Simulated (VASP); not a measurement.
Wanted: the native input for a VASP 6.6.1 run.

```yaml
Task: single point
Functional: PBE
Potentials_or_basis: VASP PAW PBE potentials, release 64 (Cm, As)
Cutoff: 520 eV
k_mesh: 8 × 8 × 8
Occupations: gaussian, width 0.05 eV
Spin: collinear spin
Starting_moments: "[7.53, 0.0] μB"
Hubbard_terms: Cm f U = 4.0 eV
Dipole_correction: no
k_mesh_for_the_DOS: 12 × 12 × 12
Occupations_for_the_DOS: tetrahedron
Further_INCAR_settings: ALGO = Normal; EDIFF = 1e-06; NBANDS = 22
```

Crystal: CmAs.

```xyz
2
Lattice="0.0000 2.9840 2.9840 2.9840 0.0000 2.9840 2.9840 2.9840 0.0000" Properties=species:S:1:pos:R:3 pbc="T T T"
Cm    2.9840    2.9840    2.9840
As    0.0000    0.0000    0.0000
```

The input as run:

POSCAR

```
CmAs
1.0
    0.0000000000      2.9839789859      2.9839789859
    2.9839789859      0.0000000000      2.9839789859
    2.9839789859      2.9839789859      0.0000000000
Cm As
1 1
Direct
    0.5000000000      0.5000000000      0.5000000000
    0.0000000000      0.0000000000      0.0000000000
```

INCAR.step1

```
PREC = Accurate
ENCUT = 520
EDIFF = 1E-6
ISMEAR = 0
SIGMA = 0.05
LREAL = False
LASPH = True
NELM = 150
ALGO = Normal
ISIF = 2
LWAVE = False
LCHARG = True
ISPIN = 2
MAGMOM = 7.53 0
LMAXMIX = 6
LDAU = True
LDAUTYPE = 2
LDAUL = 3 -1
LDAUU = 4 0
LDAUJ = 0 0
LDAUPRINT = 1
GGA = PE
NBANDS = 22
```

KPOINTS.step1

```
regular mesh
0
Gamma
  8 8 8
```

INCAR.step2

```
PREC = Accurate
ENCUT = 520
EDIFF = 1E-6
ISMEAR = -5
SIGMA = 0.05
LREAL = False
LASPH = True
NELM = 150
ALGO = Normal
ISIF = 2
LWAVE = False
LCHARG = False
ISPIN = 2
MAGMOM = 7.53 0
LORBIT = 10
LMAXMIX = 6
LDAU = True
LDAUTYPE = 2
LDAUL = 3 -1
LDAUU = 4 0
LDAUJ = 0 0
LDAUPRINT = 1
GGA = PE
NBANDS = 22
NEDOS = 1001
ICHARG = 11
```

KPOINTS.step2

```
regular mesh
0
Gamma
  12 12 12
```

Potentials or basis: VASP PAW PBE potentials, release 64 (Cm, As).

Run with:

```bash
$ cat potpaw_PBE.64/Cm/POTCAR potpaw_PBE.64/As/POTCAR > POTCAR
$ cp INCAR.step1 INCAR
$ cp KPOINTS.step1 KPOINTS
$ mpirun -np 1 vasp_std > vasp.out
$ cp INCAR.step2 INCAR
$ cp KPOINTS.step2 KPOINTS
$ mpirun -np 1 vasp_std > vasp.out
```

Results of the run:

```yaml
Net_moment: 6.99 μB per cell
Site_moments: Cm +6.89; As -0.11 μB
Valence_electrons_inside_the_program's_atomic_spheres: Cm 16.10; As 2.86
```

Caveat: the magnetic or orbital state may not be the lowest; the U is typed as a test and isn't derived for this compound.

Wall time 69 s on 1 thread of Intel(R) Xeon(R) 6975P-C (Granite Rapids), with other jobs on the host, peak memory 0.3 GiB.
